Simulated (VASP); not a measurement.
# GaOs3Pt12 in VASP: single point with PBE

Aim: the single point of GaOs3Pt12 with PBE.

Program: VASP 6.6.1. These are calculated values, not measurements. Logs are shortened: lines on timing, memory, paths and dates and some standing lists are left out, and cuts for length are marked.

## 1. The cell of the first run

The typed cell holds 16 atoms: a = 7.934 Å, b = 5.560 Å, c = 5.556 Å, α = 89.98°, β = 90.00°, γ = 90.00°.

## 2. Single point, PBE

Input file INCAR:

```
PREC = Accurate
ENCUT = 520
EDIFF = 1E-7
ISMEAR = 0
SIGMA = 0.1
LREAL = Auto
LASPH = True
NELM = 60
ALGO = Fast
ISIF = 2
LWAVE = False
LCHARG = True
GGA = PE
LELF = True
LVHAR = True
NBANDS = 92
LUSENCCL = False
```

Input file KPOINTS:

```
regular mesh
0
Gamma
  4 6 6
```

Input file POSCAR:

```
GaOs3Pt12
1.0
    7.9336150000      0.0000830000     -0.0000670000
    0.0000850000      5.5603440000      0.0009230000
   -0.0000620000      0.0009260000      5.5559900000
Ga Os Pt
1 3 12
Direct
    0.4987074306      0.5011308018      0.9988077608
    0.9987567871      0.0012144650      0.0000315518
    0.9987602429      0.5013736510      0.9990983286
    0.9987547225      0.0010723819      0.4978973462
    0.4987539973      0.0013589821      0.9986296328
    0.2408022847      0.2505624821      0.2453530498
    0.4987560335      0.0011021385      0.4990356753
    0.7566958000      0.2505833150      0.2453359821
    0.9987552931      0.5011168296      0.4983713247
    0.2408224466      0.7517971247      0.2453641028
    0.2398733255      0.2501098256      0.7523254222
    0.4987529175      0.5010171324      0.5004405089
    0.7566905059      0.7518129745      0.2453528578
    0.7576362090      0.2501266249      0.7523148989
    0.2399458928      0.7520519459      0.7522964221
    0.7575775353      0.7520716415      0.7522806779
```

Potentials or basis: VASP PAW PBE potentials, release 64 (Ga_d, Os, Pt).

Command:

```sh
> cat potpaw_PBE.64/Ga_d/POTCAR potpaw_PBE.64/Os/POTCAR potpaw_PBE.64/Pt/POTCAR > POTCAR
> mpirun -np 1 vasp_std > vasp.out
```

OUTCAR:

```text
PREC = Accurate
   ENCUT = 520
   EDIFF = 1E-7
   ISMEAR = 0
   LREAL = Auto
   LASPH = True
   NELM = 60
   ISIF = 2
   GGA = PE

 ion  position               nearest neighbor table
   1  0.499  0.501  0.999-  12 2.77   5 2.78   5 2.78  12 2.79   6 2.83   8 2.83  10 2.83  13 2.83
                            15 2.83  16 2.84  11 2.84  14 2.84
   2  0.999  0.001  0.000-  11 2.73  14 2.73  10 2.73  13 2.73   6 2.73   8 2.73  16 2.73  15 2.73
                             4 2.77   3 2.78   3 2.78   4 2.79
   3  0.999  0.501  0.999-  16 2.74  15 2.74  11 2.74  14 2.74  10 2.74  13 2.74   6 2.74   8 2.74
                             9 2.77   2 2.78   2 2.78   9 2.78
   4  0.999  0.001  0.498-  16 2.75  15 2.75  11 2.75  14 2.75  13 2.75  10 2.75   6 2.75   8 2.75
                             2 2.77   9 2.78   9 2.78   2 2.79
   5  0.499  0.001  0.999-   7 2.78   1 2.78   7 2.78   1 2.78   8 2.83   6 2.83  13 2.83  10 2.83
                            11 2.83  14 2.83  15 2.83  16 2.83
   6  0.241  0.251  0.245-   2 2.73   3 2.74  11 2.74   4 2.75   9 2.76  10 2.77  10 2.79  11 2.82
                             5 2.83   1 2.83   7 2.85  12 2.85
   7  0.499  0.001  0.499-   5 2.78  12 2.78   5 2.78  12 2.78  13 2.85  10 2.85   6 2.85   8 2.85
                            16 2.85  15 2.85  11 2.85  14 2.85
   8  0.757  0.251  0.245-   2 2.73   3 2.74  14 2.74   4 2.75   9 2.76  13 2.77  13 2.79  14 2.82
                             5 2.83   1 2.83   7 2.85  12 2.85
   9  0.999  0.501  0.498-  11 2.76  14 2.76  16 2.76  15 2.76  13 2.76   6 2.76  10 2.76   8 2.76
                             3 2.77   4 2.78   4 2.78   3 2.78
  10  0.241  0.752  0.245-   2 2.73   3 2.74  15 2.74   4 2.75   9 2.76   6 2.77   6 2.79  15 2.82
                             5 2.83   1 2.83   7 2.85  12 2.85
  11  0.240  0.250  0.752-   2 2.73   3 2.74   6 2.74   4 2.75   9 2.76  15 2.77  15 2.79   6 2.82
                             5 2.83   1 2.84   7 2.85  12 2.85
  12  0.499  0.501  0.500-   1 2.77   7 2.78   7 2.78   1 2.79  14 2.85  11 2.85  15 2.85  16 2.85
                             8 2.85   6 2.85  10 2.85  13 2.85
  13  0.757  0.752  0.245-   2 2.73   3 2.74  16 2.74   4 2.75   9 2.76   8 2.77   8 2.79  16 2.82
                             5 2.83   1 2.83   7 2.85  12 2.85
  14  0.758  0.250  0.752-   2 2.73   3 2.74   8 2.74   4 2.75   9 2.76  16 2.77  16 2.79   8 2.82
                             5 2.83   1 2.84   7 2.85  12 2.85
  15  0.240  0.752  0.752-   2 2.73   3 2.74  10 2.74   4 2.75   9 2.76  11 2.77  11 2.79  10 2.82
                             5 2.83   1 2.83   7 2.85  12 2.85
  16  0.758  0.752  0.752-   2 2.73   3 2.74  13 2.74   4 2.75   9 2.76  14 2.77  14 2.79  13 2.82
                             5 2.83   1 2.84   7 2.85  12 2.85

  LATTYP: Found a simple monoclinic cell.
 ALAT       =     7.8617431975
 B/A-ratio  =     1.0091419678
 C/A-ratio  =     1.5807147392
 COS(beta)  =    -0.9486901192

  Lattice vectors:

 A1 = (   0.0000230000,   5.5612700000,   5.5569130000)
 A2 = (   7.9336150000,   0.0000830000,  -0.0000670000)
 A3 = (   0.0000390000,  -5.5621960000, -11.1129030000)

Analysis of symmetry for initial positions (statically):
=====================================================================
 Subroutine PRICEL returns:
 Original cell was already a primitive cell.
[... 172 lines left out ...]
  Fermi-wavevector in a.u.,A,eV,Ry     =   1.411226  2.666831 27.096812  1.991559
  Thomas-Fermi vector in A             =   2.533099
   LORBIT       =      0    0 simple, 1 ext, 2 COOP (PROOUT), +10 PAW based schemes
   GGA     = PE    functional components
   LHFCALC =     F    Hartree Fock is set to
   AEXX    =    0.0000 exact exchange contribution
   IVDW    =     0    specifies the selected vdW correction
   LEPSILON=     F    determine dielectric tensor
   LRPA    =     F    only Hartree local field effects (RPA)
 non-spin polarized calculation
 RMM-DIIS sequential band-by-band and
 Gauss-broadening in eV      SIGMA  =   0.10
  energy-cutoff  :      520.00
  volume of cell :      245.09
 maximum number of plane-waves:      6629
 NGX is ok and might be reduce to    60

 number of electron     157.0000017 magnetization

 Free energy of the ion-electron system (eV)
  ---------------------------------------------------
  ext. energy  EPLUGINS =         0.00000000
  ---------------------------------------------------
  free energy    TOTEN  =      -110.08315681 eV

  energy without entropy =     -109.97311282  energy(sigma->0) =     -110.02813481

 E-fermi :  10.4298     XC(G=0): -13.3391

 val. band max:       10.4295953042   @ k =   0.5000   0.5000   0.3333
 cond. band min:      10.4299521041   @ k =   0.0000  -0.3333   0.3333
 fundamental gap:      0.0003567999
 Fermi energy:        10.4297824804

 k-point     1 :       0.0000    0.0000    0.0000
  band No.  band energies     occupation
      1      -4.6626      2.00000
      2      -4.6555      2.00000
      3      -4.6478      2.00000
      4      -4.6407      2.00000
      5      -4.6263      2.00000
      6      -0.0875      2.00000
[... 2221 lines left out ...]
     89      12.2729      0.00000
     90      13.0451      0.00000

 [... further k-points ...]

 [bands above 90 left out]

------------------------ aborting loop because EDIFF is reached ----------------------------------------

  FORCE on cell =-STRESS in cart. coord.  units (eV):
  Direction    XX          YY          ZZ          XY          YZ          ZX
  --------------------------------------------------------------------------------------
  -------------------------------------------------------------------------------------
  Total       -1.2164233     -0.3530470      0.2981740     -0.0104312     -0.0426878      0.0118910
  in kB       -7.9517200     -2.3078567      1.9491536     -0.0681887     -0.2790487      0.0777311
  external PRESSURE =      -2.7701410 kB  Pullay stress =       0.0000000 kB

 VOLUME and BASIS-vectors are now :
 -----------------------------------------------------------------------------
  energy-cutoff  :      520.00
  volume of cell :      245.09
      direct lattice vectors                 reciprocal lattice vectors
     7.933615000  0.000083000 -0.000067000     0.126045945 -0.000001927  0.000001407
     0.000085000  5.560344000  0.000923000    -0.000001882  0.179844993 -0.000029974
    -0.000062000  0.000926000  5.555990000     0.000001520 -0.000029877  0.179985930

 POSITION                                       TOTAL-FORCE (eV/Angst)
 -----------------------------------------------------------------------------------
      3.95653      2.78743      5.54980         0.001145      0.001629      0.005214
      7.92375      0.00684      0.00011        -0.001716     -0.004649      0.005562
      7.92376      2.78882      5.55138        -0.001182     -0.009017     -0.012597
      7.92370      0.00651      2.76625        -0.000172      0.002275      0.000130
      3.95686      0.00852      5.54834         0.004362     -0.007997      0.004585
      1.91044      1.39346      1.36339        -0.014043      0.001630      0.037240
[... 8 lines left out ...]
      1.90366      4.18238      4.18043        -0.009544     -0.001595     -0.034527
      6.01035      4.18254      4.18031         0.005243     -0.004896     -0.035415
 -----------------------------------------------------------------------------------
    total drift:                                0.013649     -0.003669     -0.011161

  FREE ENERGIE OF THE ION-ELECTRON SYSTEM (eV)
  ---------------------------------------------------
  free  energy   TOTEN  =      -110.0831568087 eV

  energy  without entropy=     -109.9731128183  energy(sigma->0) =     -110.02813481
```

stdout:

```text
Offloading initialized ...    1 GPUs detected
 POSCAR found type information on POSCAR GaOsPt
 POSCAR found :  3 types and      16 ions
 scaLAPACK will be used selectively (only on CPU)
 LDA part: xc-table for (Slater+PW92), standard interpolation
 POSCAR, INCAR and KPOINTS ok, starting setup
 FFT: planning ... GRIDC
 FFT: planning ... GRID_SOFT
 FFT: planning ... GRID
 WAVECAR not read
 entering main loop
 num prob RMM:  31    -0.110083154970E+03   -0.90580E-06   -0.91226E-06 11940   0.237E-03    0.171E-03
 num prob RMM:  32    -0.110083155635E+03   -0.66421E-06   -0.67207E-06 11566   0.199E-03    0.788E-04
 num prob RMM:  33    -0.110083156061E+03   -0.42618E-06   -0.42602E-06 10016   0.156E-03    0.144E-03
 num prob RMM:  34    -0.110083156376E+03   -0.31497E-06   -0.31364E-06  9525   0.130E-03    0.109E-03
 num prob  num prob RMM:  35    -0.110083156573E+03   -0.19764E-06   -0.20286E-06  8426   0.109E-03    0.148E-03
 num prob RMM:  36    -0.110083156717E+03   -0.14349E-06   -0.14832E-06  7975   0.922E-04    0.126E-03
 num prob  num prob  num prob RMM:  37    -0.110083156809E+03   -0.91724E-07   -0.92847E-07  7178   0.794E-04
```

It took 58 min on 1 × NVIDIA H100 80GB with 1 thread of AMD EPYC 7R13 (Zen 3), shared host; peak memory 2.1 GiB.

Results:

- Free energy: -110.0832 eV
- Pressure: -0.3 GPa
- Largest force: 0.045 eV/Å
- Band gap on the k mesh: zero (an odd number of electrons rules out a gap without spin polarisation)

Forces in eV/Å, atoms in the order of the input:
```
Ga   0.001  0.002  0.005
Os  -0.002 -0.005  0.006
Os  -0.001 -0.009 -0.013
Os   0.000  0.002  0.000
Pt   0.004 -0.008  0.005
Pt  -0.014  0.002  0.037
Pt   0.001  0.001 -0.002
Pt   0.015  0.003  0.040
Pt   0.004 -0.001  0.009
Pt  -0.010 -0.004  0.036
Pt  -0.010  0.011 -0.043
Pt   0.000  0.006 -0.008
Pt   0.009 -0.004  0.039
Pt   0.007  0.010 -0.042
Pt  -0.010 -0.002 -0.035
Pt   0.005 -0.005 -0.035
```

Stress tensor (GPa, compression positive):
```
-0.80 -0.01  0.01
-0.01 -0.23 -0.03
 0.01 -0.03  0.19
```

Caveat: spin-orbit coupling is left out, which moves the levels of the heavy elements.
